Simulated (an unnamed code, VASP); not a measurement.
## Re: VASP beside the unnamed code

```
CELL_PARAMETERS angstrom
2.84830 0.00000 0.00000
-1.42415 2.32301 0.00000
0.00000 0.00000 4.47358
ATOMIC_POSITIONS crystal
Re 0.33333 0.66667 0.25000
Re 0.66667 0.33333 0.75000
```

Change from the starting cell: strain +0.0300 x Voigt [1, -1, 0, 0, 0, 0], atoms carried along.

Alike in both runs: task single point; functional LDA; k mesh 21 × 21 × 12; occupations gaussian, width 0.15 eV; no spin polarisation.

|  | VASP | unnamed code |
| --- | --- | --- |
| version | VASP 6.6.1 | unnamed code |
| potentials or method | VASP PAW LDA potentials, release 64 (Re) | scalar-relativistic, plane waves, PAW |
| plane-wave cutoff (eV) | 520 | 420 |
| valence electrons in the cell | 14 | 30 |

```csv
,VASP,unnamed code,unnamed code less VASP
gap on the k mesh at the Fermi level (eV),none,none,-
pressure (GPa),-10.1,-11.3,-1.11
"traceless stress, the component that is largest in VASP (GPa)",10.58,10.54,-0.044
rms of the force components (eV/Å),0.096,0.097,+0.0010
```

LDA's correlation is that of Perdew and Zunger in VASP and of Perdew and Wang (1992) in the unnamed code. Atom by atom the forces differ by 0.001 eV/Å (rms over components). A gap of «none» marks a metal or a gap that the smearing closes. VASP's potentials hold 14 valence electrons a cell and the unnamed code's 30, so a difference there can come from the potentials and not from the codes.

Neither program's run includes spin-orbit coupling.
